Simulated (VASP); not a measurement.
# BAs (Imm2) in VASP: relaxation of the atoms with PBE

Aim: the relaxation of the atoms of BAs with PBE.

Program: VASP 6.6.1. These are calculated values, not measurements. Logs are shortened: lines on timing, memory, paths and dates and some standing lists are left out, and cuts for length are marked.

## Step 1: The cell of the first run

It takes space group Imm2 (No. 44, orthorhombic). The conventional cell has a = 3.367 Å, b = 3.401 Å, c = 4.821 Å, α = 90.00°, β = 90.00°, γ = 90.00°. Within 2.7 Å of B (site symmetry mm2) lie 4 As at 2.07 to 2.08 Å. As (site symmetry mm2) has 4 B at 2.07 to 2.08 Å within 2.7 Å.

## Step 2: Relaxation of the atoms, PBE (strained cell)

The input, INCAR:

```
SYSTEM = BAs
  ALGO = Normal
  EDIFF = 1E-7
  EDIFFG = -0.002
  ENCUT = 450
  GGA = PE
  GGA_COMPAT = .False.
  IBRION = 2
  ISIF = 2
  ISMEAR = 0
  LASPH = .True.
  LCHARG = .False.
  LREAL = .False.
  LWAVE = .False.
  NELM = 120
  NELMIN = 4
  NSW = 60
  PREC = Accurate
  SIGMA = 0.02
```

The input, KPOINTS:

```
k-points
0
Gamma
  8 8 8
  0 0 0
```

The input, POSCAR:

```
BAs
1.0
   -0.0122832633      2.3927954683      2.4102972146
    2.3927954683     -0.0122832633      2.4102972146
    2.3805122050      2.3805122050      0.0000000000
B As
1 1
Direct
   -0.0004421915     -0.0004421915      0.0004421915
    0.2504421915      0.2504421915      0.2495578085
```

Potentials or basis: VASP PAW PBE potentials, release 64 (B, As).

Run with:

```console
cat potpaw_PBE.64/B/POTCAR potpaw_PBE.64/As/POTCAR > POTCAR
mpirun -np 1 vasp_std > vasp.out
```

OUTCAR:

```text
SYSTEM = BAs
   EDIFF = 1E-7
   EDIFFG = -0.002
   ENCUT = 450
   GGA = PE
   IBRION = 2
   ISIF = 2
   ISMEAR = 0
   LASPH = .True.
   LREAL = .False.
   NELM = 120
   NELMIN = 4
   NSW = 60
   PREC = Accurate

 ion  position               nearest neighbor table
   1  1.000  1.000  0.000-   2 2.07   2 2.07   2 2.08   2 2.08
   2  0.250  0.250  0.250-   1 2.07   1 2.07   1 2.08   1 2.08

  LATTYP: Found a body centered orthorhombic cell.
 ALAT       =     3.3665526457
 B/A-ratio  =     1.0103198490
 C/A-ratio  =     1.4319082268

  Lattice vectors:

 A1 = (   0.0122832633,  -2.3927954683,  -2.4102972146)
 A2 = (  -0.0122832633,   2.3927954683,  -2.4102972146)
 A3 = (   2.3927954683,  -0.0122832633,   2.4102972146)

Analysis of symmetry for initial positions (statically):
=====================================================================
 Subroutine PRICEL returns:
 Original cell was already a primitive cell.

 Routine SETGRP: Setting up the symmetry group for a
 body centered orthorhombic supercell.

 Subroutine GETGRP returns: Found  4 space group operations
 (whereof  4 operations were pure point group operations)
 out of a pool of  8 trial point group operations.

The static configuration has the point symmetry C_2v.

Analysis of symmetry for dynamics (positions and initial velocities):
=====================================================================
 Subroutine PRICEL returns:
 Original cell was already a primitive cell.

 Routine SETGRP: Setting up the symmetry group for a
 body centered orthorhombic supercell.

 Subroutine GETGRP returns: Found  4 space group operations
 (whereof  4 operations were pure point group operations)
 out of a pool of  8 trial point group operations.

The dynamic configuration has the point symmetry C_2v.

 Subroutine INISYM returns: Found  4 space group operations
 (whereof  4 operations are pure point group operations),
 and found     1 'primitive' translations

----------------------------------------------------------------------------------------

                                     Primitive cell

  volume of cell :      27.5994

  direct lattice vectors                    reciprocal lattice vectors
    -0.012283263  2.392795468  2.410297215    -0.207893402  0.207893402  0.207443297
     2.392795468 -0.012283263  2.410297215     0.207893402 -0.207893402  0.207443297
     2.380512205  2.380512205  0.000000000     0.210038831  0.210038831 -0.207443297

  length of vectors
     3.396344166  3.396344166  3.366552646     0.359822254  0.359822254  0.362305592

  position of ions in fractional coordinates (direct lattice)
     0.999557809  0.999557809  0.000442191
     0.250442191  0.250442191  0.249557809

  ion indices of the primitive-cell ions
   primitive index   ion index
                 1           1
                 2           2

----------------------------------------------------------------------------------------

 KPOINTS: k-points

Automatic generation of k-mesh.
 Grid dimensions read from file:
 generate k-points for:    8    8    8

 Generating k-lattice:

  Cartesian coordinates                     Fractional coordinates (reciprocal lattice)
    -0.025986675  0.025986675  0.025930412     0.125000000  0.000000000  0.000000000
     0.025986675 -0.025986675  0.025930412     0.000000000  0.125000000  0.000000000
     0.026254854  0.026254854 -0.025930412     0.000000000  0.000000000  0.125000000

  Length of vectors
     0.044977782  0.044977782  0.045288199

  Shift w.r.t. Gamma in fractional coordinates (k-lattice)
     0.000000000  0.000000000  0.000000000

 Subroutine IBZKPT returns following result:
 ===========================================

 Found     95 irreducible k-points:

 Following reciprocal coordinates:
            Coordinates               Weight
  0.000000  0.000000  0.000000      1.000000
  0.125000  0.000000  0.000000      4.000000
  0.250000  0.000000  0.000000      4.000000
  0.375000  0.000000  0.000000      4.000000
  0.500000  0.000000  0.000000      2.000000
  0.125000  0.125000  0.000000      2.000000
[... 16 lines left out ...]
  0.125000  0.000000  0.125000      4.000000
  0.250000  0.000000  0.125000      8.000000
 [... further k-points ...]
   k-points           NKPTS =     95   k-points in BZ     NKDIM =     95   number of bands    NBANDS=      8
   number of dos      NEDOS =    301   number of ions     NIONS =      2
   total plane-waves  NPLWV =  13824
   dimension x,y,z NGX =    24 NGY =   24 NGZ =   24
   dimension x,y,z NGXF=    48 NGYF=   48 NGZF=   48
   ions per type =               1   1
   NGX,Y,Z   is equivalent  to a cutoff of  11.75, 11.75, 11.85 a.u.
   NGXF,Y,Z  is equivalent  to a cutoff of  23.50, 23.50, 23.70 a.u.
 SYSTEM =  BAs
   PREC   = accura    normal or accurate (medium, high low for compatibility)
   ISTART =      0    job   : 0-new  1-cont  2-samecut
   ICHARG =      2    charge: 1-file 2-atom 10-const
   ISPIN  =      1    spin polarized calculation?
   LNONCOLLINEAR =      F non collinear calculations
   LSORBIT =      F    spin-orbit coupling
   LASPH  =      T    aspherical Exc in radial PAW
   ENCUT  =  450.0 eV  33.07 Ry    5.75 a.u.   5.87  5.87  5.82*2*pi/ulx,y,z
   NELM   =    120;   NELMIN=  4; NELMDL= -5     # of ELM steps
   EDIFF  = 0.1E-06   stopping-criterion for ELM
   LREAL  =      F    real-space projection
   EDIFFG = -.2E-02   stopping-criterion for IOM
   NSW    =     60    number of steps for IOM
   IBRION =      2    ionic relax: 0-MD 1-quasi-New 2-CG
   NFREE  =      1    steps in history (QN), initial steepest desc. (CG)
   ISIF   =      2    stress and relaxation
   ISYM   =      2    0-nonsym 1-usesym 2-fastsym
   POTIM  = 0.5000    time-step for ionic-motion
   TEBEG  =    0.0;   TEEND  =   0.0 temperature during run
   PSTRESS=    0.0 pullay stress
   NELECT =       8.0000    total number of electrons
   NUPDOWN=      -1.0000    fix difference up-down
   EMIN   =  10.00;   EMAX   =-10.00  energy-range for DOS
   EFERMI =   0.00;   METHOD = LEGACY
   ISMEAR =     0;   SIGMA  =   0.02  broadening in eV -4-tet -1-fermi 0-gaus
   EFERMI_NEDOS =   21; number of points for ismear=-14 and -15
   IALGO  =     38    algorithm
   IMIX   =      4    mixing-type and parameters
     AMIX     =   0.40;   BMIX     =  1.00
     AMIX_MAG =   1.60;   BMIX_MAG =  1.00
  volume/ion in A,a.u.               =      13.80        93.13
  Fermi-wavevector in a.u.,A,eV,Ry     =   1.083440  2.047404 15.971083  1.173841
  Thomas-Fermi vector in A             =   2.219506
   LORBIT       =      0    0 simple, 1 ext, 2 COOP (PROOUT), +10 PAW based schemes
   GGA     = PE    functional components
   LHFCALC =     F    Hartree Fock is set to
   AEXX    =    0.0000 exact exchange contribution
   IVDW    =     0    specifies the selected vdW correction
   LEPSILON=     F    determine dielectric tensor
   LRPA    =     F    only Hartree local field effects (RPA)
 conjugate gradient relaxation of ions
 non-spin polarized calculation
 Gauss-broadening in eV      SIGMA  =   0.02
  energy-cutoff  :      450.00
  volume of cell :       27.60
 maximum number of plane-waves:       609
   NGX = 11   NGY = 11   NGZ = 11

--------------------------------------- Ionic step        1  -------------------------------------------

 number of electron       7.9999999 magnetization

 Free energy of the ion-electron system (eV)
  ---------------------------------------------------
  ext. energy  EPLUGINS =         0.00000000
  ---------------------------------------------------
  free energy    TOTEN  =       -11.40714719 eV

  energy without entropy =      -11.40714719  energy(sigma->0) =      -11.40714719

------------------------ aborting loop because EDIFF is reached ----------------------------------------

  FORCE on cell =-STRESS in cart. coord.  units (eV):
  Direction    XX          YY          ZZ          XY          YZ          ZX
  --------------------------------------------------------------------------------------
  -------------------------------------------------------------------------------------
  Total        0.3717660      0.3717660      0.1101006      0.2644281      0.0000000      0.0000000
  in kB       21.5814182     21.5814182      6.3914589     15.3503338      0.0000000      0.0000000
  external PRESSURE =      16.5180984 kB  Pullay stress =       0.0000000 kB

 VOLUME and BASIS-vectors are now :
 -----------------------------------------------------------------------------
  energy-cutoff  :      450.00
  volume of cell :       27.60
      direct lattice vectors                 reciprocal lattice vectors
    -0.012283263  2.392795468  2.410297215    -0.207893402  0.207893402  0.207443297
     2.392795468 -0.012283263  2.410297215     0.207893402 -0.207893402  0.207443297
     2.380512205  2.380512205  0.000000000     0.210038831  0.210038831 -0.207443297

 POSITION                                       TOTAL-FORCE (eV/Angst)
 -----------------------------------------------------------------------------------
      2.38051      2.38051      4.81846         0.000000      0.000000     -0.002338
      1.19026      1.19026      1.20728        -0.000000     -0.000000      0.002338
 -----------------------------------------------------------------------------------
    total drift:                                0.000000      0.000000      0.000059

  FREE ENERGIE OF THE ION-ELECTRON SYSTEM (eV)
  ---------------------------------------------------
  free  energy   TOTEN  =       -11.4071471949 eV

  energy  without entropy=      -11.4071471949  energy(sigma->0) =      -11.40714719

--------------------------------------- Ionic step        2  -------------------------------------------

 number of electron       7.9999999 magnetization

 Free energy of the ion-electron system (eV)
  ---------------------------------------------------
  ext. energy  EPLUGINS =         0.00000000
  ---------------------------------------------------
  free energy    TOTEN  =       -11.40714740 eV

  energy without entropy =      -11.40714740  energy(sigma->0) =      -11.40714740

 E-fermi :   6.1436     XC(G=0): -10.5291

 val. band max:        6.0547695985   @ k =   0.0000   0.0000   0.0000
 cond. band min:       7.1585283960   @ k =   0.3750   0.0000   0.3750
 fundamental gap:      1.1037587975
 Fermi energy:         6.1436065737

 k-point     1 :       0.0000    0.0000    0.0000
  band No.  band energies     occupation
      1      -9.2985      2.00000
      2       5.9399      2.00000
      3       5.9703      2.00000
      4       6.0548      2.00000
      5       9.1566      0.00000
      6       9.2673      0.00000
      7       9.3113      0.00000
      8      10.5282      0.00000

 k-point     2 :       0.1250    0.0000    0.0000
  band No.  band energies     occupation
      1      -9.0477      2.00000
      2       3.9899      2.00000
      3       5.5244      2.00000
      4       5.6301      2.00000
      5       9.3488      0.00000
      6       9.8164      0.00000
      7       9.8733      0.00000
      8      11.7903      0.00000

 k-point     3 :       0.2500    0.0000    0.0000
  band No.  band energies     occupation
      1      -8.3187      2.00000
      2       1.0512      2.00000
      3       4.8283      2.00000
      4       4.9372      2.00000
      5       9.0392      0.00000
      6      10.5901      0.00000
      7      10.6695      0.00000
      8      13.7817      0.00000
[... 210 lines left out ...]
 k-point    23 :       0.1250    0.0000    0.1250
  band No.  band energies     occupation
      1      -8.9590      2.00000
      2       4.5490      2.00000
      3       4.8075      2.00000
      4       4.8576      2.00000
      5       8.5386      0.00000
      6      10.7181      0.00000
      7      10.7904      0.00000
      8      11.5120      0.00000

 k-point    24 :       0.2500    0.0000    0.1250
  band No.  band energies     occupation
      1      -8.3861      2.00000
      2       2.0199      2.00000
      3       4.1005      2.00000
      4       4.3883      2.00000
      5       8.8133      0.00000
      6      10.9043      0.00000
      7      11.7967      0.00000
      8      12.4395      0.00000

 [... further k-points ...]
[... 5 lines left out ...]
  --------------------------------------------------------------------------------------
  -------------------------------------------------------------------------------------
  Total        0.3716796      0.3716796      0.1099766      0.2627983      0.0000000      0.0000000
  in kB       21.5764034     21.5764034      6.3842627     15.2557254      0.0000000      0.0000000
  external PRESSURE =      16.5123565 kB  Pullay stress =       0.0000000 kB

 VOLUME and BASIS-vectors are now :
 -----------------------------------------------------------------------------
  energy-cutoff  :      450.00
  volume of cell :       27.60
      direct lattice vectors                 reciprocal lattice vectors
    -0.012283263  2.392795468  2.410297215    -0.207893402  0.207893402  0.207443297
     2.392795468 -0.012283263  2.410297215     0.207893402 -0.207893402  0.207443297
     2.380512205  2.380512205  0.000000000     0.210038831  0.210038831 -0.207443297

 POSITION                                       TOTAL-FORCE (eV/Angst)
 -----------------------------------------------------------------------------------
      2.38051      2.38051      4.81835         0.000000      0.000000      0.001368
      1.19026      1.19026      1.20739        -0.000000     -0.000000     -0.001368
 -----------------------------------------------------------------------------------
    total drift:                                0.000000      0.000000      0.000078

  FREE ENERGIE OF THE ION-ELECTRON SYSTEM (eV)
  ---------------------------------------------------
  free  energy   TOTEN  =       -11.4071474010 eV

  energy  without entropy=      -11.4071474010  energy(sigma->0) =      -11.40714740

 reached required accuracy - stopping structural energy minimisation
```

Run time: 16 s. Hardware: 1 thread of Intel Xeon (Emerald Rapids), shared host; peak memory 0.15 GiB.

Results:

| Quantity | Value |
| --- | --- |
| Free energy | -11.4071 eV |
| Energy gained by relaxing | 0.0 meV/atom |
| Ionic steps | 2 |
| Pressure after relaxing | 1.7 GPa |
| Band gap on the k mesh | 1.10 eV (least direct gap 3.10 eV) |

Final structure:
```
B As
1.0
    -0.01228    2.39280    2.41030
     2.39280   -0.01228    2.41030
     2.38051    2.38051    0.00000
B As
1 1
Direct
  0.99953 0.99953 0.00047
  0.25047 0.25047 0.24953
```

Levels at points of the mesh, in eV from the valence-band top:
| k point | band 1 | band 2 | band 3 | band 4 | band 5 | band 6 | band 7 | band 8 |
| --- | --- | --- | --- | --- | --- | --- | --- | --- |
| (0.00, 0.00, 0.00) | -15.35 | -0.11 | -0.08 | 0.00 | 3.10 | 3.21 | 3.26 | 4.47 |
| (0.50, 0.00, 0.00) | -12.56 | -8.77 | -1.89 | -1.78 | 2.61 | 4.68 | 4.79 | 8.80 |
| (0.50, 0.50, 0.00) | -11.27 | -8.57 | -4.13 | -3.97 | 1.33 | 1.55 | 11.15 | 11.20 |
| (0.00, 0.00, 0.50) | -12.49 | -8.76 | -1.93 | -1.87 | 2.48 | 4.67 | 4.67 | 8.74 |
| (0.50, 0.00, 0.50) | -11.21 | -8.51 | -4.12 | -4.11 | 1.35 | 1.36 | 11.13 | 11.22 |

Caveat: the cell differs from its parent crystal (strained cell). A k mesh can miss the band edges.
